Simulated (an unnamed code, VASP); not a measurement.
**SnGe2 in VASP and in the unnamed code**

```xyz
3
Lattice="3.0064 0.0000 0.0000 -1.5032 2.6036 0.0000 0.0000 0.0000 8.8302" Properties=species:S:1:pos:R:3 pbc="T T T"
Sn    0.0000    0.0000    0.0000
Ge    0.0000    0.0000    2.9976
Ge    0.0000    0.0000    5.8326
```

Alike in both runs: functional PBE; k mesh 6 × 6 × 3; occupations gaussian, width 0.2 eV; no spin polarisation.

The unnamed code relaxed the structure, and its values are those at the end. VASP's run is a single point on that final structure, the one shown.

|  | VASP | unnamed code |
| --- | --- | --- |
| version | VASP 6.6.1 | unnamed code |
| potentials or method | VASP PAW PBE potentials, release 64 (Sn_d, Ge_d) | scalar-relativistic, plane waves, PAW |
| plane-wave cutoff (eV) | 500 | 420 |
| valence electrons in the cell | 42 | 42 |

```csv
,VASP,unnamed code,unnamed code less VASP
gap on the k mesh at the Fermi level (eV),none,none,-
pressure (GPa),-0.3,-0.1,+0.12
rms of the force components (eV/Å),0.009,0.008,-0.0006
```

A gap of «none» marks a metal or a gap that the smearing closes.

The k mesh is coarse, so the values compare programs but aren't converged.

Run times:

- unnamed code: 75 s of wall time on 1 thread of an Intel Xeon at 2.5 GHz (Skylake/Cascade Lake), started by `dft run input.yaml --threads 1 --pin off --max-ram 2560MiB --backend cpu --events-out ev --progress --plain --runs-dir out`.

Each time is that of a single run on a host shared with other jobs, which can slow it. The unnamed code's time covers its whole relaxation, of 16 steps. The unnamed code was a development build.
